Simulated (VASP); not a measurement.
The system is DyAgH2.

```
Dy Ag H
1.0
     0.02091   -4.34291   -0.01702
     4.45320   -0.02091   -0.03545
    -2.28229    2.20364    5.71699
Dy Ag H
2 2 4
Cartesian
  0.0245 0.0569 0.1086
  -0.0214 -2.0624 2.8225
  2.2839 -2.1460 -0.0283
  2.0972 -0.0716 2.7811
  -0.0313 0.0376 2.2691
  2.1845 -2.1942 3.3894
  0.0608 -2.2155 0.4700
  -0.0019 -2.2282 5.1642
```

```yaml
Program: VASP 6.6.1
Task: relaxation of cell and atoms
Functional: PBE
Potentials_or_basis: VASP PAW PBE potentials, release 64 (Dy_3, Ag, H), 4f in core
Cutoff: 500 eV
k_mesh: 6 × 6 × 6
Occupations: gaussian, width 0.2 eV
Spin: no spin polarisation
```

At the start: pressure -2.5 GPa; volume 13.76 Å³/atom.

Task: Where does the relaxation end?

Result: Over 12 steps the energy falls by 32.6 meV/atom and the volume is 13.19 Å³/atom (-4.1 %); space group P1 (No. 1, to 0.1 Å) before, C2 (No. 5, to 0.1 Å).

The path:
| step | energy change (eV) | largest force (eV/Å) | pressure (GPa) | volume (Å³) |
| --- | --- | --- | --- | --- |
| 1 | 0.0000 | 1.1839 | -2.47 | 110.05 |
| 2 | -0.1801 | 0.6055 | -0.82 | 106.70 |
| 3 | -0.2275 | 0.2486 | 1.05 | 103.96 |
| 4 | -0.2426 | 0.1671 | 0.12 | 105.10 |
| 5 | -0.2457 | 0.1340 | -0.50 | 105.93 |
| 6 | -0.2540 | 0.0927 | -0.25 | 105.64 |
| 7 | -0.2581 | 0.0854 | 0.10 | 105.24 |
| 8 | -0.2596 | 0.0362 | 0.01 | 105.40 |
| 9 | -0.2599 | 0.0423 | -0.05 | 105.50 |
| 10 | -0.2604 | 0.0275 | 0.02 | 105.42 |
| 11 | -0.2607 | 0.0343 | 0.13 | 105.30 |
| 12 | -0.2611 | 0.0200 | -0.02 | 105.50 |

Final structure:
```xyz
8
Lattice="-0.0008 -4.3478 0.0007 4.3412 0.0011 -0.0177 -2.1925 2.1725 5.5982" Properties=species:S:1:pos:R:3 pbc="T T T"
Dy    0.0077   -4.3366    0.0039
Dy   -0.0289   -2.1620    2.7980
Ag    2.1750   -2.1655    0.0052
Ag    2.1487    0.0154    2.7537
H    -0.0232    0.0133    2.2264
H     2.1423   -2.1943    3.3727
H     0.0355   -2.1620    0.5751
H    -0.0149   -2.2261    5.0100
```

Run time: the PBE cell relaxation behind this (8 atoms in its input) took 25 min of wall time on one MPI rank of AMD EPYC 9R45 (Zen 5). The command was `mpirun -np 1 vasp_std > vasp.out`. The host was shared with other jobs.
